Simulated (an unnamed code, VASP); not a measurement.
## YAuC2N2: VASP beside the unnamed code

```
Y C Au N
1.0
     4.12945    0.00000    0.00000
     1.74228    4.14361    0.00000
     0.82611    1.30116    8.92071
Y C Au N
1 2 1 2
Direct
  0.00000 0.00000 0.00000
  0.19930 0.80070 0.80070
  0.80070 0.19930 0.19930
  0.50000 0.50000 0.50000
  0.31002 0.68998 0.68998
  0.68998 0.31002 0.31002
```

Alike in both runs: task single point; functional PBE; k mesh 4 × 4 × 2; occupations gaussian, width 0.1 eV; no spin polarisation.

|  | VASP | unnamed code |
| --- | --- | --- |
| version | VASP 6.6.1 | unnamed code |
| potentials or method | VASP PAW PBE potentials, release 64 (Y_sv, C, Au, N) | scalar-relativistic, plane waves, PAW |
| plane-wave cutoff (eV) | 600 | 420 |
| valence electrons in the cell | 40 | 48 |

```tsv
	VASP	unnamed code	unnamed code less VASP
gap on the k mesh at the Fermi level (eV)	none	none	-
pressure (GPa)	5.3	5.2	-0.13
traceless stress, the component that is largest in VASP (GPa)	9.23	8.98	-0.248
rms of the force components (eV/Å)	1.432	1.428	-0.0037
```

Atom by atom the forces differ by 0.159 eV/Å (rms over components). A gap of «none» marks a metal or a gap that the smearing closes. VASP's potentials hold 40 valence electrons a cell and the unnamed code's 48, so a difference there can come from the potentials and not from the codes.

The k mesh is coarse, so the values compare programs but aren't converged. Neither program's run includes spin-orbit coupling. Noted on VASP's run: the standard files for N, O and F lose accuracy on very short bonds.

Run times:

- unnamed code: 6 s of wall time on 1 thread of an Intel Xeon Platinum 8259CL (Skylake/Cascade Lake), started by `dft run input.yaml --threads 1 --pin off --max-ram 2560MiB --backend cpu --events-out ev --progress --plain --runs-dir out`.

Each time is that of a single run on a shared host, so it is rough. A time includes anything else that the run computed. The unnamed code was a development build.
